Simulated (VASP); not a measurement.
A run of VASP 6.6.1:

Contents of POSCAR:

```
GaP
1.0
    0.0000000000      2.7388762500      2.7388762500
    2.7388762500      0.0000000000      2.7388762500
    2.7388762500      2.7388762500      0.0000000000
Ga P
1 1
Direct
    0.0000000000      0.0000000000      0.0000000000
    0.7500000000      0.7500000000      0.7500000000
```

INCAR.step1

```
SYSTEM = GaP
PREC = Accurate
ENCUT = 550
ISMEAR = 0
SIGMA = 0.01
LREAL = .FALSE.
LASPH = .TRUE.
NELM = 120
NBANDS = 16
GGA = PE
ALGO = Normal
EDIFF = 1E-5
LWAVE = .TRUE.
LCHARG = .FALSE.
GGA_COMPAT = .FALSE.
```

Contents of INCAR.step2:

```
SYSTEM = GaP
PREC = Accurate
ENCUT = 550
EDIFF = 1E-6
ISMEAR = 0
SIGMA = 0.01
LREAL = .FALSE.
LASPH = .TRUE.
NELM = 120
ALGO = Normal
ISIF = 2
LWAVE = .FALSE.
LCHARG = .FALSE.
METAGGA = R2SCAN
LMIXTAU = .TRUE.
NBANDS = 16
ISTART = 1
GGA_COMPAT = .FALSE.
```

The input KPOINTS:

```
regular mesh
0
G
  8 8 8
  0 0 0
```

Potentials or basis: VASP PAW PBE potentials, release 64 (Ga_d, P).

The run is started by

```console
$ cat potpaw_PBE.64/Ga_d/POTCAR potpaw_PBE.64/P/POTCAR > POTCAR
$ cp INCAR.step1 INCAR
$ mpirun -np 1 vasp_std > vasp.out
$ cp INCAR.step2 INCAR
$ mpirun -np 1 vasp_std > vasp.out
```

Hardware: 1 thread of Intel Xeon 8481C, on a shared host.

Q: Estimate the wall time of this run.

A: It took 110 s on 1 thread of Intel Xeon 8481C, on a shared host, peak memory 0.18 GiB. Counts: k points 29.
